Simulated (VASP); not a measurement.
# TaGaGe2Se5 (P4/mmm) in VASP: single point with PBE

Aim: the single point of TaGaGe2Se5 with PBE.

All numbers are computed with VASP 6.6.1; they aren't measurements. Logs are shortened: lines on timing, memory, paths and dates and some standing lists are left out, and cuts for length are marked.

## (1) The cell of the first run

It takes space group P4/mmm (No. 123, tetragonal). The conventional cell has a = 4.663 Å, b = 4.663 Å, c = 9.161 Å, α = 90.00°, β = 90.00°, γ = 90.00°. Ta (site symmetry 4/mmm) has 8 Se at 2.86 Å and 8 Ge at 3.93 Å within 4.0 Å. Ga (site symmetry 4/mmm) has 12 Se at 3.30 to 3.74 Å and 8 Ge at 4.10 Å within 4.3 Å. Ge (site symmetry 4mm) has 5 Se at 2.38 to 2.44 Å within 3.1 Å. Se (site symmetry 2mm) has 2 Ge at 2.38 Å and 2 Ta at 2.86 Å within 3.1 Å. Within 3.3 Å of Se (site symmetry 4/mmm) lie 2 Ge at 2.44 Å and 4 Ga at 3.30 Å.

The cell was generated, and may not be a known phase.

## (2) Single point, PBE

Input file INCAR:

```
SYSTEM = TaGaGe2Se5
  PREC = Accurate
  ENCUT = 500
  EDIFF = 1E-6
  ISMEAR = 0
  SIGMA = 0.1
  LREAL = .FALSE.
  LASPH = .TRUE.
  NELM = 120
  ALGO = Normal
  ISIF = 2
  LWAVE = .FALSE.
  LCHARG = .FALSE.
  GGA = PE
  NBANDS = 51
  GGA_COMPAT = .FALSE.
```

Input file KPOINTS:

```
Automatic mesh
0
G
  4 4 2
  0 0 0
```

Input file POSCAR:

```
TaGaGe2Se5
1.0
    4.6633828600      0.0000000000      0.0000000000
    0.0000000000      4.6633828600      0.0000000000
    0.0000000000      0.0000000000      9.1605438600
Ta Ga Ge Se
1 1 2 5
Direct
    0.5000000000      0.5000000000      0.5000000000
    0.5000000000      0.5000000000      0.0000000000
    0.0000000000      0.0000000000      0.2658470000
    0.0000000000      0.0000000000      0.7341530000
    0.0000000000      0.5000000000      0.6805449700
    0.5000000000      0.0000000000      0.6805449700
    0.0000000000      0.5000000000      0.3194550300
    0.5000000000      0.0000000000      0.3194550300
    0.0000000000      0.0000000000      0.0000000000
```

Potentials or basis: VASP PAW PBE potentials, release 64 (Ta_pv, Ga_d, Ge_d, Se).

Started as:

```console
cat potpaw_PBE.64/Ta_pv/POTCAR potpaw_PBE.64/Ga_d/POTCAR potpaw_PBE.64/Ge_d/POTCAR potpaw_PBE.64/Se/POTCAR > POTCAR
mpirun -np 1 vasp_std > vasp.out
```

OUTCAR:

```text
SYSTEM = TaGaGe2Se5
   PREC = Accurate
   ENCUT = 500
   EDIFF = 1E-6
   ISMEAR = 0
   LREAL = .FALSE.
   LASPH = .TRUE.
   NELM = 120
   ISIF = 2
   GGA = PE

 ion  position               nearest neighbor table
   1  0.500  0.500  0.500-   5 2.86   6 2.86   7 2.86   8 2.86   6 2.86   8 2.86   5 2.86   7 2.86

   2  0.500  0.500  0.000-
   3  0.000  0.000  0.266-   7 2.38   8 2.38   7 2.38   8 2.38   9 2.44
   4  0.000  0.000  0.734-   5 2.38   6 2.38   5 2.38   6 2.38   9 2.44
   5  0.000  0.500  0.681-   4 2.38   4 2.38   1 2.86   1 2.86
   6  0.500  0.000  0.681-   4 2.38   4 2.38   1 2.86   1 2.86
   7  0.000  0.500  0.319-   3 2.38   3 2.38   1 2.86   1 2.86
   8  0.500  0.000  0.319-   3 2.38   3 2.38   1 2.86   1 2.86
   9  0.000  0.000  0.000-   3 2.44   4 2.44

  LATTYP: Found a simple tetragonal cell.
 ALAT       =     4.6633828600
 C/A-ratio  =     1.9643559482

  Lattice vectors:

 A1 = (   4.6633828600,   0.0000000000,   0.0000000000)
 A2 = (   0.0000000000,   4.6633828600,   0.0000000000)
 A3 = (   0.0000000000,   0.0000000000,   9.1605438600)

Analysis of symmetry for initial positions (statically):
=====================================================================
 Subroutine PRICEL returns:
 Original cell was already a primitive cell.

 Routine SETGRP: Setting up the symmetry group for a
 simple tetragonal supercell.

 Subroutine GETGRP returns: Found 16 space group operations
 (whereof 16 operations were pure point group operations)
 out of a pool of 16 trial point group operations.

The static configuration has the point symmetry D_4h.

Analysis of symmetry for dynamics (positions and initial velocities):
=====================================================================
 Subroutine PRICEL returns:
 Original cell was already a primitive cell.

 Routine SETGRP: Setting up the symmetry group for a
 simple tetragonal supercell.

 Subroutine GETGRP returns: Found 16 space group operations
 (whereof 16 operations were pure point group operations)
 out of a pool of 16 trial point group operations.

The dynamic configuration has the point symmetry D_4h.

 Subroutine INISYM returns: Found 16 space group operations
 (whereof 16 operations are pure point group operations),
 and found     1 'primitive' translations

----------------------------------------------------------------------------------------

                                     Primitive cell

  volume of cell :     199.2156

  direct lattice vectors                    reciprocal lattice vectors
     4.663382860  0.000000000  0.000000000     0.214436608  0.000000000  0.000000000
     0.000000000  4.663382860  0.000000000     0.000000000  0.214436608  0.000000000
     0.000000000  0.000000000  9.160543860     0.000000000  0.000000000  0.109163824

  length of vectors
     4.663382860  4.663382860  9.160543860     0.214436608  0.214436608  0.109163824

  position of ions in fractional coordinates (direct lattice)
     0.500000000  0.500000000  0.500000000
     0.500000000  0.500000000  0.000000000
     0.000000000  0.000000000  0.265847000
     0.000000000  0.000000000  0.734153000
     0.000000000  0.500000000  0.680544970
     0.500000000  0.000000000  0.680544970
     0.000000000  0.500000000  0.319455030
     0.500000000  0.000000000  0.319455030
     0.000000000  0.000000000  0.000000000

  ion indices of the primitive-cell ions
   primitive index   ion index
                 1           1
                 2           2
                 3           3
                 4           4
                 5           5
                 6           6
                 7           7
                 8           8
                 9           9

----------------------------------------------------------------------------------------

 KPOINTS: Automatic mesh

Automatic generation of k-mesh.
 Grid dimensions read from file:
 generate k-points for:    4    4    2

 Generating k-lattice:

  Cartesian coordinates                     Fractional coordinates (reciprocal lattice)
     0.053609152  0.000000000  0.000000000     0.250000000  0.000000000  0.000000000
     0.000000000  0.053609152  0.000000000     0.000000000  0.250000000  0.000000000
     0.000000000  0.000000000  0.054581912     0.000000000  0.000000000  0.500000000

  Length of vectors
     0.053609152  0.053609152  0.054581912

  Shift w.r.t. Gamma in fractional coordinates (k-lattice)
     0.000000000  0.000000000  0.000000000

 Subroutine IBZKPT returns following result:
 ===========================================

 Found     12 irreducible k-points:

 Following reciprocal coordinates:
            Coordinates               Weight
  0.000000  0.000000  0.000000      1.000000
  0.250000  0.000000  0.000000      4.000000
  0.500000  0.000000  0.000000      2.000000
  0.250000  0.250000  0.000000      4.000000
  0.500000  0.250000  0.000000      4.000000
  0.500000  0.500000  0.000000      1.000000
  0.000000  0.000000  0.500000      1.000000
  0.250000  0.000000  0.500000      4.000000
  0.500000  0.000000  0.500000      2.000000
  0.250000  0.250000  0.500000      4.000000
  0.500000  0.250000  0.500000      4.000000
  0.500000  0.500000  0.500000      1.000000
   k-points           NKPTS =     12   k-points in BZ     NKDIM =     12   number of bands    NBANDS=     51
   number of dos      NEDOS =    301   number of ions     NIONS =      9
   total plane-waves  NPLWV =  90720
   dimension x,y,z NGX =    36 NGY =   36 NGZ =   70
   dimension x,y,z NGXF=    72 NGYF=   72 NGZF=  140
   ions per type =               1   1   2   5
   NGX,Y,Z   is equivalent  to a cutoff of  12.83, 12.83, 12.70 a.u.
   NGXF,Y,Z  is equivalent  to a cutoff of  25.67, 25.67, 25.41 a.u.
 SYSTEM =  TaGaGe2Se5
   PREC   = accura    normal or accurate (medium, high low for compatibility)
   ISTART =      0    job   : 0-new  1-cont  2-samecut
   ICHARG =      2    charge: 1-file 2-atom 10-const
   ISPIN  =      1    spin polarized calculation?
   LNONCOLLINEAR =      F non collinear calculations
   LSORBIT =      F    spin-orbit coupling
   LASPH  =      T    aspherical Exc in radial PAW
   ENCUT  =  500.0 eV  36.75 Ry    6.06 a.u.   8.50  8.50 16.70*2*pi/ulx,y,z
   NELM   =    120;   NELMIN=  2; NELMDL= -5     # of ELM steps
   EDIFF  = 0.1E-05   stopping-criterion for ELM
   LREAL  =      F    real-space projection
   EDIFFG = 0.1E-04   stopping-criterion for IOM
   NSW    =      0    number of steps for IOM
   IBRION =     -1    ionic relax: 0-MD 1-quasi-New 2-CG
   NFREE  =      0    steps in history (QN), initial steepest desc. (CG)
   ISIF   =      2    stress and relaxation
   ISYM   =      2    0-nonsym 1-usesym 2-fastsym
   POTIM  = 0.5000    time-step for ionic-motion
   TEBEG  =    0.0;   TEEND  =   0.0 temperature during run
   PSTRESS=    0.0 pullay stress
   NELECT =      82.0000    total number of electrons
   NUPDOWN=      -1.0000    fix difference up-down
   EMIN   =  10.00;   EMAX   =-10.00  energy-range for DOS
   EFERMI =   0.00;   METHOD = LEGACY
   ISMEAR =     0;   SIGMA  =   0.10  broadening in eV -4-tet -1-fermi 0-gaus
   EFERMI_NEDOS =   21; number of points for ismear=-14 and -15
   IALGO  =     38    algorithm
   IMIX   =      4    mixing-type and parameters
     AMIX     =   0.40;   BMIX     =  1.00
     AMIX_MAG =   1.60;   BMIX_MAG =  1.00
  volume/ion in A,a.u.               =      22.14       149.37
  Fermi-wavevector in a.u.,A,eV,Ry     =   1.217788  2.301285 20.177540  1.483007
  Thomas-Fermi vector in A             =   2.353096
   LORBIT       =      0    0 simple, 1 ext, 2 COOP (PROOUT), +10 PAW based schemes
   GGA     = PE    functional components
   LHFCALC =     F    Hartree Fock is set to
   AEXX    =    0.0000 exact exchange contribution
   IVDW    =     0    specifies the selected vdW correction
   LEPSILON=     F    determine dielectric tensor
   LRPA    =     F    only Hartree local field effects (RPA)
 non-spin polarized calculation
 Gauss-broadening in eV      SIGMA  =   0.10
  energy-cutoff  :      500.00
  volume of cell :      199.22
 maximum number of plane-waves:      5086
 NGX is ok and might be reduce to    36

 number of electron      82.0000028 magnetization

 Free energy of the ion-electron system (eV)
  ---------------------------------------------------
  ext. energy  EPLUGINS =         0.00000000
  ---------------------------------------------------
  free energy    TOTEN  =       -40.42853780 eV

  energy without entropy =      -40.39005743  energy(sigma->0) =      -40.40929762

 E-fermi :   4.9767     XC(G=0): -10.0872

 val. band max:        4.9535700982   @ k =   0.2500   0.2500   0.0000
 cond. band min:       4.9849881816   @ k =   0.5000   0.5000   0.5000
 fundamental gap:      0.0314180834
 Fermi energy:         4.9766856954

 k-point     1 :       0.0000    0.0000    0.0000
  band No.  band energies     occupation
      1     -30.7984      2.00000
      2     -30.6483      2.00000
      3     -30.6483      2.00000
      4     -20.2756      2.00000
      5     -20.2753      2.00000
      6     -20.2668      2.00000
[... 43 lines left out ...]
     50       8.7205      0.00000
     51       9.2427      0.00000

 k-point     2 :       0.2500    0.0000    0.0000
  band No.  band energies     occupation
      1     -30.7980      2.00000
      2     -30.6509      2.00000
      3     -30.6482      2.00000
      4     -20.2731      2.00000
      5     -20.2728      2.00000
      6     -20.2652      2.00000
[... 43 lines left out ...]
     50       8.1224      0.00000
     51       9.6234      0.00000

 k-point     3 :       0.5000    0.0000    0.0000
  band No.  band energies     occupation
      1     -30.7976      2.00000
      2     -30.6535      2.00000
      3     -30.6481      2.00000
      4     -20.2716      2.00000
      5     -20.2710      2.00000
      6     -20.2626      2.00000
[... 475 lines left out ...]
     50       8.0239      0.00000
     51       8.4094      0.00000

 k-point    12 :       0.5000    0.5000    0.5000
  band No.  band energies     occupation
      1     -30.7968      2.00000
      2     -30.6532      2.00000
      3     -30.6532      2.00000
      4     -20.2637      2.00000
      5     -20.2637      2.00000
      6     -20.2614      2.00000
[... 43 lines left out ...]
     50       7.9610      0.00000
     51       8.1369      0.00000

------------------------ aborting loop because EDIFF is reached ----------------------------------------

  FORCE on cell =-STRESS in cart. coord.  units (eV):
  Direction    XX          YY          ZZ          XY          YZ          ZX
  --------------------------------------------------------------------------------------
  -------------------------------------------------------------------------------------
  Total       12.8909881     12.8909881      4.5207778      0.0000000      0.0000000      0.0000000
  in kB      103.6748434    103.6748434     36.3580300      0.0000000      0.0000000      0.0000000
  external PRESSURE =      81.2359056 kB  Pullay stress =       0.0000000 kB

 VOLUME and BASIS-vectors are now :
 -----------------------------------------------------------------------------
  energy-cutoff  :      500.00
  volume of cell :      199.22
      direct lattice vectors                 reciprocal lattice vectors
     4.663382860  0.000000000  0.000000000     0.214436608  0.000000000  0.000000000
     0.000000000  4.663382860  0.000000000     0.000000000  0.214436608  0.000000000
     0.000000000  0.000000000  9.160543860     0.000000000  0.000000000  0.109163824

 POSITION                                       TOTAL-FORCE (eV/Angst)
 -----------------------------------------------------------------------------------
      2.33169      2.33169      4.58027        -0.000000      0.000000     -0.000000
      2.33169      2.33169      0.00000        -0.000000      0.000000     -0.000000
      0.00000      0.00000      2.43530        -0.000000      0.000000     -0.906343
      0.00000      0.00000      6.72524        -0.000000      0.000000      0.906343
      0.00000      2.33169      6.23416        -0.000000      0.000000     -1.300909
      2.33169      0.00000      6.23416         0.000000     -0.000000     -1.300909
      0.00000      2.33169      2.92638        -0.000000     -0.000000      1.300909
      2.33169      0.00000      2.92638         0.000000     -0.000000      1.300909
      0.00000      0.00000      0.00000        -0.000000      0.000000     -0.000000
 -----------------------------------------------------------------------------------
    total drift:                                0.000000      0.000000      0.000000

  FREE ENERGIE OF THE ION-ELECTRON SYSTEM (eV)
  ---------------------------------------------------
  free  energy   TOTEN  =       -40.4285378025 eV

  energy  without entropy=      -40.3900574339  energy(sigma->0) =      -40.40929762
```

Run time: 2.6 min. Hardware: 1 thread of Intel Xeon 8481C, shared host; peak memory 0.36 GiB.

Results:

```yaml
Free_energy: -40.4285 eV
Pressure: 8.1 GPa
Largest_force: 1.301 eV/Å
Band_gap_on_the_k_mesh: zero (bands 41 and 42 overlap by 0.38 eV)
```

Forces in eV/Å, atoms in the order of the input:
```
Ta   0.000  0.000  0.000
Ga   0.000  0.000  0.000
Ge   0.000  0.000 -0.906
Ge   0.000  0.000  0.906
Se   0.000  0.000 -1.301
Se   0.000  0.000 -1.301
Se   0.000  0.000  1.301
Se   0.000  0.000  1.301
Se   0.000  0.000  0.000
```

Stress tensor (GPa, compression positive):
```
10.37  0.00  0.00
 0.00 10.37  0.00
 0.00  0.00  3.64
```

Caveat: the stress differs along the axes, from 4 to 10 GPa; spin-orbit coupling is left out, which moves the levels of the heavy elements; forces of over 1 eV/Å act on the atoms, so gaps and moduli don't describe the material at rest.

The gap in the log of VASP goes by the Fermi energy; the results here count the filled bands.